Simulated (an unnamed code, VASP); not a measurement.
## Two plane-wave programs on MgSe

```
CELL_PARAMETERS angstrom
0.00000 3.05639 3.05639
3.05639 0.00000 3.05639
3.05639 3.05639 0.00000
ATOMIC_POSITIONS crystal
Mg 0.00000 0.00000 0.00000
Se 0.25000 0.25000 0.25000
```

Alike in both runs: task single point; functional PBE; k mesh 6 × 6 × 6; no spin polarisation.

```csv
,VASP,unnamed code
version,VASP 6.6.1,unnamed code
potentials or method,"VASP PAW PBE potentials, release 64 (Mg, Se)","plane waves, PAW"
plane-wave cutoff (eV),600,420
occupations,"gaussian, width 0.01 eV",fixed
valence electrons in the cell,8,26
```

The unnamed code gave:

| Property | Result |
| --- | --- |
| gap on the k mesh at the Fermi level (eV) | 2.30 |
| pressure (GPa) | -2.3 |

Q: Which values does VASP return?

A: gap on the k mesh at the Fermi level (eV): 2.29; pressure (GPa): -2.4.

VASP's potentials hold 8 valence electrons a cell and the unnamed code's 26, so a difference there can come from the potentials and not from the codes.

How long it took:

|  | VASP | unnamed code |
| --- | --- | --- |
| wall time | not given | 0.88 s |
| run on | 1 core | 2 threads |
| processor | AMD EPYC 9R45 (Zen 5) | Arm Neoverse V1 |
| launch command | `mpirun -np 1 vasp_std > vasp.out` | `dft run input.yaml --threads 2 --pin off --max-ram 2764MiB --backend cpu --events-out ev --progress --plain --runs-dir out` |

Each run was timed once on a host shared with other jobs, which can slow it. A time includes anything else that the run computed. The unnamed code was a development build. These times show the scale of the cost.
